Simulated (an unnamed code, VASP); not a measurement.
Ti2W3 in VASP and in the unnamed code

File INCAR:

```
ALGO     = Fast           # electronic algorithm
EDIFF    = 1E-6           # SCF threshold, eV
ENCUT    = 520            # plane-wave cutoff, eV
GGA      = PE             # functional
ISIF     = 2              # what is computed and relaxed
ISMEAR   = 0              # smearing method
ISPIN    = 2              # spin polarisation
LASPH    = T              # aspherical terms in the spheres
LCHARG   = F              # write CHGCAR
LMAXMIX  = 4              # l up to which the mixer works
LORBIT   = 11             # projections on sites
LREAL    = F              # projectors in reciprocal space
LWAVE    = F              # write WAVECAR
MAGMOM   = 1 1 0 0 0      # initial moments
NBANDS   = 45             # bands
NELM     = 150            # most SCF steps
PREC     = Accurate       # precision mode
SIGMA    = 0.1            # smearing width, eV
```

File KPOINTS:

```
k-points
0
Gamma
  8 8 8
```

File POSCAR:

```
Ti2W3
1.0
   -1.5915607000      1.5915607000      8.0644984000
    1.5915607000     -1.5915607000      8.0644984000
    1.5915607000      1.5915607000     -8.0644984000
Ti W
2 3
Direct
    0.1938000000      0.1938000000      0.0000000000
    0.8062000000      0.8062000000      0.0000000000
    0.0000000000      0.0000000000      0.0000000000
    0.5986310000      0.5986310000      0.0000000000
    0.4013690000      0.4013690000      0.0000000000
```

Input for the unnamed code:

```yaml
crystal:
  lattice:
    - [-1.5915607, 1.5915607, 8.0644984]
    - [1.5915607, -1.5915607, 8.0644984]
    - [1.5915607, 1.5915607, -8.0644984]
  atoms:
    - { symbol: Ti, position: [0.1938, 0.1938, 0.0], spin: 1.0 }
    - { symbol: Ti, position: [0.8062, 0.8062, 0.0], spin: 1.0 }
    - { symbol: W, position: [0.0, 0.0, 0.0] }
    - { symbol: W, position: [0.598631, 0.598631, 0.0] }
    - { symbol: W, position: [0.401369, 0.401369, 0.0] }
basis:
  ecutwfc: 420
kpoints:
  mp_grid: { grid: [8, 8, 8] }
hamiltonian:
  xc: pbe
scf:
  occupations: { method: gaussian, width: 0.1 }
  lower_state_search: "off"
output:
  forces: true
  stress: true
  eigenvalues: true
  populations: true
magnetization:
  spin_polarized: true
```

Alike in both runs: task single point; functional PBE; k mesh 8 × 8 × 8; occupations gaussian, width 0.1 eV; collinear spin.

|  | VASP | unnamed code |
| --- | --- | --- |
| version | VASP 6.6.1 | unnamed code |
| potentials or method | VASP PAW PBE potentials, release 64 (Ti_sv, W_sv) | scalar-relativistic, plane waves, PAW |
| plane-wave cutoff (eV) | 520 | 420 |
| valence electrons in the cell | 66 | 66 |

VASP gave:

- gap on the k mesh at the Fermi level (eV): none
- pressure (GPa): 0.2
- traceless stress, the component that is largest in VASP (GPa): 0.21
- rms of the force components (eV/Å): 0.027
- net moment per atom (μB): 0.00

**Question.** What did the unnamed code give for the same quantities?

**Answer.** gap on the k mesh at the Fermi level (eV): none; pressure (GPa): 0.1; traceless stress, the component that is largest in VASP (GPa): 0.21; rms of the force components (eV/Å): 0.014; net moment per atom (μB): 0.00.

Atom by atom the forces differ by 0.014 eV/Å (rms over components). A gap of «none» marks a metal or a gap that the smearing closes. The functional is the same, so the differences come from potentials, cutoffs and numerics. The unnamed code's warnings: seeded moment not kept.

Spin-orbit coupling is off throughout.

Cost of the runs:

- unnamed code: 23 s of wall time on 1 thread of an Intel Xeon 6975P-C (Granite Rapids), started by `dft run input.yaml --threads 1 --pin off --max-ram 3072MiB --backend cpu --events-out ev --progress --plain --runs-dir out`.

Each time is that of a single run on a host shared with other jobs, which can slow it. A run may also have computed things that aren't shown. The unnamed code was a development build. These times show the scale of the cost.
